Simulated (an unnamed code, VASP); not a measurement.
**Yb: VASP beside the unnamed code**

File INCAR:

```
SYSTEM = Yb
  PREC = Accurate
  ENCUT = 520
  EDIFF = 1E-8
  ISMEAR = -1
  SIGMA = 0.03
  LREAL = .False.
  LASPH = .True.
  NELM = 60
  ALGO = Normal
  ISIF = 2
  LWAVE = .False.
  LCHARG = .False.
  GGA = PS
  LEFG = .True.
  NBANDS = 18
```

File KPOINTS:

```
Automatic mesh
0
Gamma
  12 12 12
  0 0 0
```

POSCAR

```
Yb
1.0
    0.0000000000      2.7426694000      2.7426694000
    2.7426694000      0.0000000000      2.7426694000
    2.7426694000      2.7426694000      0.0000000000
Yb
1
Direct
    0.0000000000      0.0000000000      0.0000000000
```

Input for the unnamed code:

```yaml
crystal:
  lattice:
    - [0.0, 2.7426694, 2.7426694]
    - [2.7426694, 0.0, 2.7426694]
    - [2.7426694, 2.7426694, 0.0]
  atoms:
    - { symbol: Yb, position: [0.0, 0.0, 0.0] }
kpoints:
  mp_grid: { grid: [12, 12, 12] }
scf:
  occupations: { method: fermi_dirac, width: 0.03 }
hamiltonian:
  xc: pbesol
  pseudopotentials: { kind: paw }
output:
  forces: true
  stress: true
  eigenvalues: true
  efg: { contact_densities: true }
  write_density: true
  write_potential: true
  elf: true
  volumetric_format: npy
```

Change from the starting cell: volume scaled by 1.02, PAW files.

Alike in both runs: task electric field gradients; functional PBEsol; k mesh 12 × 12 × 12; occupations fermi-dirac, width 0.03 eV; no spin polarisation.

|  | VASP | unnamed code |
| --- | --- | --- |
| version | VASP 6.6.1 | unnamed code |
| potentials or method | VASP PAW PBE potentials, release 64 (Yb) | PAW with the unnamed code's default frozen-core files, scalar-relativistic |
| plane-wave cutoff (eV) | 520 | 420 |
| valence electrons in the cell | 24 | 24 |

VASP gave:

- pressure (GPa): -3.6

**Question.** Which values does the unnamed code return?

**Answer.** Pressure (GPa): -3.4.

VASP's potentials were made for PBE, not for PBEsol. The functional is the same, so the differences come from potentials, cutoffs and numerics.

Neither program's run includes spin-orbit coupling.

How long it took:

|  | VASP | unnamed code |
| --- | --- | --- |
| wall time | not given | 4.7 s |
| run on | 1 core | 1 thread |
| processor | Intel Xeon Platinum 8259CL (Skylake/Cascade Lake) | not recorded |
| launch command | `mpirun -np 1 vasp_std > vasp.out` | `dft run input.yaml --threads 1 --pin off --max-ram 3072MiB --backend cpu --events-out ev --progress --plain --runs-dir out` |

Each time is that of a single run on a shared host, so it is rough. A time includes anything else that the run computed. The unnamed code was a development build. These times show the scale of the cost.
